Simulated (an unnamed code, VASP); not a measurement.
**One calculation of CrTeS, two programs**

```
CELL_PARAMETERS angstrom
3.32243 0.00000 0.00000
-1.66122 2.87731 0.00000
0.00000 0.00000 30.08207
ATOMIC_POSITIONS crystal
Cr 0.00000 0.00000 0.30628
S 0.33333 0.66667 0.34681
Te 0.66667 0.33333 0.24446
```

Alike in both runs: task single point; functional PBE; k mesh 12 × 12 × 1; occupations fermi-dirac, width 0.02 eV; no spin polarisation.

|  | VASP | unnamed code |
| --- | --- | --- |
| version | VASP 6.6.1 | unnamed code |
| potentials or method | VASP PAW PBE potentials, release 64 (Cr_pv, S, Te) | plane waves, PAW |
| plane-wave cutoff (eV) | 520 | 420 |
| valence electrons in the cell | 24 | 36 |

|  | VASP | unnamed code | unnamed code less VASP |
| --- | --- | --- | --- |
| rms of the force components (eV/Å) | 0.095 | 0.099 | +0.0035 |

Atom by atom the forces differ by 0.004 eV/Å (rms over components). With one functional, cell and mesh, what is left measures potentials, basis and numerics. VASP's potentials hold 24 valence electrons a cell and the unnamed code's 36, so a difference there can come from the potentials and not from the codes.

Neither program's run includes spin-orbit coupling.

Run times:

|  | VASP | unnamed code |
| --- | --- | --- |
| wall time | not given | 7.4 s |
| run on | 1 core | 2 threads |
| processor | Intel Xeon Platinum 8488C (Sapphire Rapids) | Arm Neoverse V2 |
| launch command | `mpirun -np 1 vasp_std > vasp.out` | `dft run input.yaml --threads 2 --pin off --max-ram 2764MiB --backend cpu --events-out ev --progress --plain --runs-dir out` |

Each run was timed once on a shared host, so it is rough. A run may also have computed things that aren't shown. The unnamed code was a development build. These times show the scale of the cost.
